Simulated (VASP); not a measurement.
# HfCS2O in VASP: a series of runs

HfCS2O is run at these levels: PBE+D3(BJ); tasks: single point.

Everything below comes from runs of VASP 6.6.1. Logs are shortened: lines on timing, memory, paths and dates and some standing lists are left out, and cuts for length are marked.

### 1 The cell of the first run

The cell holds a slab with vacuum, 5 atoms: a = 3.513 Å, b = 3.513 Å, c = 22.090 Å, α = 90.00°, β = 90.00°, γ = 120.00°.

### 2 Single point, PBE+D3(BJ)

File INCAR:

```
  PREC = Accurate
  ENCUT = 520
  EDIFF = 1E-6
  ISMEAR = 0
  SIGMA = 0.05
  LREAL = False
  LASPH = True
  NELM = 120
  ALGO = Normal
  ISIF = 2
  LWAVE = False
  LCHARG = True
  LDIPOL = True
  IDIPOL = 3
  DIPOL = 0.5 0.5 0.349
  GGA = PE
  IVDW = 12
  LELF = True
  LVHAR = True
  LVACPOTAV = True
  NBANDS = 24
  GGA_COMPAT = False
  NELMDL = -8
```

File KPOINTS:

```
Automatic mesh
0
Gamma
  9 9 1
```

File POSCAR:

```
HfCS2O
1.0
    3.5128933307      0.0000000000      0.0000000000
   -1.7564466654      3.0422548652      0.0000000000
    0.0000000000      0.0000000000     22.0900026297
Hf S O C
1 2 1 1
Direct
    0.0000000000      0.0000000000      0.2521503238
    0.3333333333      0.6666666667      0.3232232585
    0.3333333333      0.6666666667      0.1810773890
    0.3333333333      0.8333333333      0.4680851697
    0.3333333333      0.8333333333      0.5201449191
```

Potentials or basis: VASP PAW PBE potentials, release 64 (Hf_pv, S, O, C).

Run with:

```console
cat potpaw_PBE.64/Hf_pv/POTCAR potpaw_PBE.64/S/POTCAR potpaw_PBE.64/O/POTCAR potpaw_PBE.64/C/POTCAR > POTCAR
mpirun -np 1 vasp_std > vasp.out
```

OUTCAR:

```text
PREC = Accurate
   ENCUT = 520
   EDIFF = 1E-6
   ISMEAR = 0
   LREAL = False
   LASPH = True
   NELM = 120
   ISIF = 2
   GGA = PE
   IVDW = 12
   NELMDL = -8
 IVDW          = 12

 ion  position               nearest neighbor table
   1  0.000  0.000  0.252-   2 2.56   2 2.56   2 2.56   3 2.56   3 2.56   3 2.56
   2  0.333  0.667  0.323-   1 2.56   1 2.56   1 2.56
   3  0.333  0.667  0.181-   1 2.56   1 2.56   1 2.56
   4  0.333  0.833  0.468-   5 1.15
   5  0.333  0.833  0.520-   4 1.15

  LATTYP: Found a hexagonal cell.
 ALAT       =     3.5128933307
 C/A-ratio  =     6.2882645586

  Lattice vectors:

 A1 = (   3.5128933307,   0.0000000000,   0.0000000000)
 A2 = (  -1.7564466654,   3.0422548652,   0.0000000000)
 A3 = (   0.0000000000,   0.0000000000,  22.0900026297)

Analysis of symmetry for initial positions (statically):
=====================================================================
 Subroutine PRICEL returns:
 Original cell was already a primitive cell.

 Routine SETGRP: Setting up the symmetry group for a
 hexagonal supercell.

 Subroutine GETGRP returns: Found  1 space group operations
 (whereof  1 operations were pure point group operations)
 out of a pool of 24 trial point group operations.

The static configuration has the point symmetry C_1 .

Analysis of symmetry for dynamics (positions and initial velocities):
=====================================================================
 Subroutine PRICEL returns:
 Original cell was already a primitive cell.

 Routine SETGRP: Setting up the symmetry group for a
 hexagonal supercell.

 Subroutine GETGRP returns: Found  1 space group operations
 (whereof  1 operations were pure point group operations)
 out of a pool of 24 trial point group operations.

The dynamic configuration has the point symmetry C_1 .

 Subroutine INISYM returns: Found  1 space group operations
 (whereof  1 operations are pure point group operations),
 and found     1 'primitive' translations

----------------------------------------------------------------------------------------

                                     Primitive cell

  volume of cell :     236.0784

  direct lattice vectors                    reciprocal lattice vectors
     3.512893331  0.000000000  0.000000000     0.284665632  0.164351779  0.000000000
    -1.756446665  3.042254865  0.000000000     0.000000000  0.328703558  0.000000000
     0.000000000  0.000000000 22.090002630     0.000000000  0.000000000  0.045269347

  length of vectors
     3.512893331  3.512893331 22.090002630     0.328703558  0.328703558  0.045269347

  position of ions in fractional coordinates (direct lattice)
     0.000000000  0.000000000  0.252150324
     0.333333333  0.666666667  0.323223259
     0.333333333  0.666666667  0.181077389
     0.333333333  0.833333333  0.468085170
     0.333333333  0.833333333  0.520144919

  ion indices of the primitive-cell ions
   primitive index   ion index
                 1           1
                 2           2
                 3           3
                 4           4
                 5           5

----------------------------------------------------------------------------------------

 KPOINTS: Automatic mesh

Automatic generation of k-mesh.
 Grid dimensions read from file:
 generate k-points for:    9    9    1

 Generating k-lattice:

  Cartesian coordinates                     Fractional coordinates (reciprocal lattice)
     0.031629515  0.018261309  0.000000000     0.111111111  0.000000000  0.000000000
     0.000000000  0.036522618  0.000000000     0.000000000  0.111111111  0.000000000
     0.000000000  0.000000000  0.045269347     0.000000000  0.000000000  1.000000000

  Length of vectors
     0.036522618  0.036522618  0.045269347

  Shift w.r.t. Gamma in fractional coordinates (k-lattice)
     0.000000000  0.000000000  0.000000000

 Subroutine IBZKPT returns following result:
 ===========================================

 Found     41 irreducible k-points:

 Following reciprocal coordinates:
            Coordinates               Weight
  0.000000  0.000000  0.000000      1.000000
  0.111111  0.000000  0.000000      2.000000
  0.000000  0.111111  0.000000      2.000000
 -0.111111  0.111111  0.000000      2.000000
  0.222222  0.000000  0.000000      2.000000
  0.000000  0.222222  0.000000      2.000000
[... 16 lines left out ...]
  0.333333  0.111111  0.000000      2.000000
 -0.111111  0.444444  0.000000      2.000000
 [... further k-points ...]
   k-points           NKPTS =     41   k-points in BZ     NKDIM =     41   number of bands    NBANDS=     24
   number of dos      NEDOS =    301   number of ions     NIONS =      5
   total plane-waves  NPLWV = 131712
   dimension x,y,z NGX =    28 NGY =   28 NGZ =  168
   dimension x,y,z NGXF=    56 NGYF=   56 NGZF=  336
   ions per type =               1   2   1   1
   NGX,Y,Z   is equivalent  to a cutoff of  13.25, 13.25, 12.64 a.u.
   NGXF,Y,Z  is equivalent  to a cutoff of  26.50, 26.50, 25.29 a.u.
 SYSTEM =  unknown system
   PREC   = accura    normal or accurate (medium, high low for compatibility)
   ISTART =      0    job   : 0-new  1-cont  2-samecut
   ICHARG =      2    charge: 1-file 2-atom 10-const
   ISPIN  =      1    spin polarized calculation?
   LNONCOLLINEAR =      F non collinear calculations
   LSORBIT =      F    spin-orbit coupling
   LASPH  =      T    aspherical Exc in radial PAW
   ENCUT  =  520.0 eV  38.22 Ry    6.18 a.u.   6.53  6.53 41.07*2*pi/ulx,y,z
   NELM   =    120;   NELMIN=  2; NELMDL= -8     # of ELM steps
   EDIFF  = 0.1E-05   stopping-criterion for ELM
   LREAL  =      F    real-space projection
   EDIFFG = 0.1E-04   stopping-criterion for IOM
   NSW    =      0    number of steps for IOM
   IBRION =     -1    ionic relax: 0-MD 1-quasi-New 2-CG
   NFREE  =      0    steps in history (QN), initial steepest desc. (CG)
   ISIF   =      2    stress and relaxation
   ISYM   =      2    0-nonsym 1-usesym 2-fastsym
   POTIM  = 0.5000    time-step for ionic-motion
   TEBEG  =    0.0;   TEEND  =   0.0 temperature during run
   PSTRESS=    0.0 pullay stress
   NELECT =      32.0000    total number of electrons
   NUPDOWN=      -1.0000    fix difference up-down
   EMIN   =  10.00;   EMAX   =-10.00  energy-range for DOS
   EFERMI =   0.00;   METHOD = LEGACY
   ISMEAR =     0;   SIGMA  =   0.05  broadening in eV -4-tet -1-fermi 0-gaus
   EFERMI_NEDOS =   21; number of points for ismear=-14 and -15
   IALGO  =     38    algorithm
   IMIX   =      4    mixing-type and parameters
     AMIX     =   0.40;   BMIX     =  1.00
     AMIX_MAG =   1.60;   BMIX_MAG =  1.00
  volume/ion in A,a.u.               =      47.22       318.63
  Fermi-wavevector in a.u.,A,eV,Ry     =   0.840955  1.589174  9.622111  0.707205
  Thomas-Fermi vector in A             =   1.955421
   LORBIT       =      0    0 simple, 1 ext, 2 COOP (PROOUT), +10 PAW based schemes
   GGA     = PE    functional components
   LHFCALC =     F    Hartree Fock is set to
   AEXX    =    0.0000 exact exchange contribution
   IVDW    =    12    specifies the selected vdW correction
   LEPSILON=     F    determine dielectric tensor
   LRPA    =     F    only Hartree local field effects (RPA)
 non-spin polarized calculation
 Gauss-broadening in eV      SIGMA  =   0.05
  energy-cutoff  :      520.00
  volume of cell :      236.08
 maximum number of plane-waves:      6479
 NGX is ok and might be reduce to    28
   NGX = 13   NGY = 13   NGZ = 83

 dipolmoment           0.000000      0.000000     -0.002714 electrons x Angstroem

 number of electron      31.9999999 magnetization

 dipolmoment           0.000000      0.000000      0.013793 electrons x Angstroem

 Free energy of the ion-electron system (eV)
  ---------------------------------------------------
  ext. energy  EPLUGINS =         0.00000000
  ---------------------------------------------------
  free energy    TOTEN  =       -36.99514170 eV

  energy without entropy =      -36.99514170  energy(sigma->0) =      -36.99514170

 E-fermi :  -3.1904     XC(G=0):  -4.3533

 val. band max:       -3.4148441914   @ k =  -0.2222   0.1111   0.0000
 cond. band min:      -2.3330588650   @ k =   0.0000   0.4444   0.0000
 fundamental gap:      1.0817853264
 Fermi energy:        -3.1904386116

 k-point     1 :       0.0000    0.0000    0.0000
  band No.  band energies     occupation
      1     -33.5664      2.00000
      2     -33.5446      2.00000
      3     -33.5435      2.00000
      4     -26.2823      2.00000
      5     -16.0228      2.00000
      6     -14.6135      2.00000
[... 16 lines left out ...]
     23       1.6750      0.00000
     24       1.6760      0.00000

 k-point     2 :       0.1111    0.0000    0.0000
  band No.  band energies     occupation
      1     -33.5748      2.00000
      2     -33.5604      2.00000
      3     -33.5510      2.00000
      4     -26.2735      2.00000
      5     -15.8842      2.00000
      6     -14.5801      2.00000
[... 16 lines left out ...]
     23       1.6317      0.00000
     24       2.0617      0.00000

 k-point     3 :       0.0000    0.1111    0.0000
  band No.  band energies     occupation
      1     -33.5743      2.00000
      2     -33.5604      2.00000
      3     -33.5515      2.00000
      4     -26.2735      2.00000
      5     -15.8842      2.00000
      6     -14.5801      2.00000
[... 16 lines left out ...]
     23       1.6327      0.00000
     24       2.0609      0.00000

 k-point     4 :      -0.1111    0.1111    0.0000
  band No.  band energies     occupation
      1     -33.5753      2.00000
      2     -33.5604      2.00000
      3     -33.5505      2.00000
      4     -26.2735      2.00000
      5     -15.8842      2.00000
      6     -14.5801      2.00000
[... 16 lines left out ...]
     23       1.6333      0.00000
     24       2.0616      0.00000

 k-point     5 :       0.2222    0.0000    0.0000
  band No.  band energies     occupation
      1     -33.6517      2.00000
      2     -33.5686      2.00000
      3     -33.5451      2.00000
      4     -26.2516      2.00000
      5     -15.5165      2.00000
      6     -14.4914      2.00000
[... 16 lines left out ...]
     23       1.9840      0.00000
     24       3.4402      0.00000

 k-point     6 :       0.0000    0.2222    0.0000
  band No.  band energies     occupation
      1     -33.6512      2.00000
      2     -33.5691      2.00000
      3     -33.5451      2.00000
      4     -26.2516      2.00000
      5     -15.5165      2.00000
      6     -14.4913      2.00000
[... 16 lines left out ...]
     23       1.9845      0.00000
     24       3.4339      0.00000
[... 379 lines left out ...]
 k-point    21 :       0.1111    0.2222    0.0000
  band No.  band energies     occupation
      1     -33.7003      2.00000
      2     -33.5915      2.00000
      3     -33.5333      2.00000
      4     -26.2347      2.00000
      5     -15.2159      2.00000
      6     -14.4175      2.00000
[... 16 lines left out ...]
     23       2.5418      0.00000
     24       4.1645      0.00000

 k-point    22 :       0.3333   -0.1111    0.0000
  band No.  band energies     occupation
      1     -33.7012      2.00000
      2     -33.5906      2.00000
      3     -33.5333      2.00000
      4     -26.2347      2.00000
      5     -15.2159      2.00000
      6     -14.4175      2.00000
[... 16 lines left out ...]
     23       2.5389      0.00000
     24       4.1698      0.00000

 k-point    23 :       0.3333    0.1111    0.0000
  band No.  band energies     occupation
      1     -33.7653      2.00000
      2     -33.6132      2.00000
      3     -33.5189      2.00000
      4     -26.2138      2.00000
      5     -14.8169      2.00000
      6     -14.3203      2.00000
[... 16 lines left out ...]
     23       2.8300      0.00000
     24       3.8373      0.00000

 k-point    24 :      -0.1111    0.4444    0.0000
  band No.  band energies     occupation
      1     -33.7650      2.00000
      2     -33.6135      2.00000
      3     -33.5189      2.00000
      4     -26.2138      2.00000
      5     -14.8168      2.00000
      6     -14.3202      2.00000
[... 16 lines left out ...]
     23       2.8290      0.00000
     24       3.8383      0.00000

 [... further k-points ...]

------------------------ aborting loop because EDIFF is reached ----------------------------------------

 Edisp (eV)   -0.87152

 E8    (eV) :    -0.3694

  FORCE on cell =-STRESS in cart. coord.  units (eV):
  Direction    XX          YY          ZZ          XY          YZ          ZX
  --------------------------------------------------------------------------------------
  -------------------------------------------------------------------------------------
  Total      -0.21887    -0.21723    -0.86994    -0.00976     0.06396    -0.03652
  in kB      -1.48536    -1.47428    -5.90397    -0.06622     0.43407    -0.24785
  external pressure =       -2.95 kB  Pullay stress =        0.00 kB

 VOLUME and BASIS-vectors are now :
 -----------------------------------------------------------------------------
  energy-cutoff  :      520.00
  volume of cell :      236.08
      direct lattice vectors                 reciprocal lattice vectors
     3.512893331  0.000000000  0.000000000     0.284665632  0.164351779  0.000000000
    -1.756446665  3.042254865  0.000000000     0.000000000  0.328703558  0.000000000
     0.000000000  0.000000000 22.090002630     0.000000000  0.000000000  0.045269347

 POSITION                                       TOTAL-FORCE (eV/Angst)
 -----------------------------------------------------------------------------------
      0.00000      0.00000      5.57000         0.000817     -0.001460      0.011489
     -0.00000      2.02817      7.14000         0.015436     -0.026886     -0.144088
     -0.00000      2.02817      4.00000        -0.002168      0.003462      0.059105
     -0.29274      2.53521     10.34000        -0.017169      0.030160      0.794049
     -0.29274      2.53521     11.49000         0.003084     -0.005276     -0.720554
 -----------------------------------------------------------------------------------
    total drift:                                0.000234      0.000307     -0.000754

  FREE ENERGIE OF THE ION-ELECTRON SYSTEM (eV)
  ---------------------------------------------------
  free  energy   TOTEN  =       -37.8666603514 eV

  energy  without entropy=      -37.8666603514  energy(sigma->0) =      -37.86666035

 vacuum level on the upper side and lower side of the slab         3.703         3.470
```

Wall time 5.9 min (1 thread of Intel Xeon Platinum 8488C (Sapphire Rapids), shared host); peak memory 0.53 GiB.

Results:

```
Free energy                : -37.8667 eV
Largest force              : 0.795 eV/Å
Band gap on the k mesh     : 1.08 eV (least direct gap 1.41 eV)
Dispersion energy per atom : -0.174 eV
```

Forces on the atoms (eV/Å):
```
Hf   0.001 -0.001  0.011
S    0.015 -0.027 -0.144
S   -0.002  0.003  0.059
O   -0.017  0.030  0.794
C    0.003 -0.005 -0.721
```

Caveat: spin-orbit coupling is left out, which moves the levels of the heavy elements.

### 3 Single point, PBE+D3(BJ)

File INCAR:

```
SYSTEM = HfCS2O
ALGO = Normal ; DIPOL = 0.5 0.5 0.349
EDIFF = 1E-6 ; ENCUT = 520
GGA = PE ; GGA_COMPAT = .False.
IDIPOL = 3 ; ISIF = 2
ISMEAR = 0 ; IVDW = 12
LASPH = .True. ; LCHARG = .True.
LDIPOL = .True. ; LELF = .True.
LREAL = .False. ; LVACPOTAV = .True.
LVHAR = .True. ; LWAVE = .False.
NBANDS = 24 ; NELM = 120
NELMDL = -8 ; PREC = Accurate
SIGMA = 0.05
```

File KPOINTS:

```
k-points
0
Gamma
  9 9 1
  0 0 0
```

POSCAR: that of step 2 with these lines changed.

```diff
@@ -11,3 +11,3 @@
     0.3333333333      0.6666666667      0.1810773890
-    0.3333333333      0.8333333333      0.4680851697
-    0.3333333333      0.8333333333      0.5201449191
+    0.5000000000      1.3333333333      0.4680851697
+    0.5000000000      1.3333333333      0.5201449191
```

Potentials or basis: VASP PAW PBE potentials, release 64 (Hf_pv, S, O, C).

Run with:

```console
cat potpaw_PBE.64/Hf_pv/POTCAR potpaw_PBE.64/S/POTCAR potpaw_PBE.64/O/POTCAR potpaw_PBE.64/C/POTCAR > POTCAR
mpirun -np 1 vasp_std > vasp.out
```

Run time: 6.6 min. Hardware: 1 thread of Intel Xeon Platinum 8488C (Sapphire Rapids), shared host; peak memory 0.53 GiB.

The run converged. Its results:

| Property | Result |
| --- | --- |
| Free energy | -37.8920 eV |
| Largest force | 0.733 eV/Å |
| Band gap on the k mesh | 1.09 eV (least direct gap 1.42 eV) |
| Dispersion energy per atom | -0.174 eV |

Forces in eV/Å, atoms in the order of the input:
```
Hf   0.000  0.000  0.019
S   -0.013  0.008 -0.067
S    0.002 -0.001  0.067
O    0.013 -0.008  0.714
C   -0.002  0.001 -0.733
```

Levels at points of the mesh, in eV from the valence-band top:
| k point | band 14 | band 15 | band 16 | band 17 | band 18 | band 19 |
| --- | --- | --- | --- | --- | --- | --- |
| (0.00, 0.00, 0.00) | -0.38 | -0.38 | -0.32 | 2.78 | 4.36 | 4.36 |

Caveat: spin-orbit coupling is left out, which moves the levels of the heavy elements.

[end of part 1 of 2]
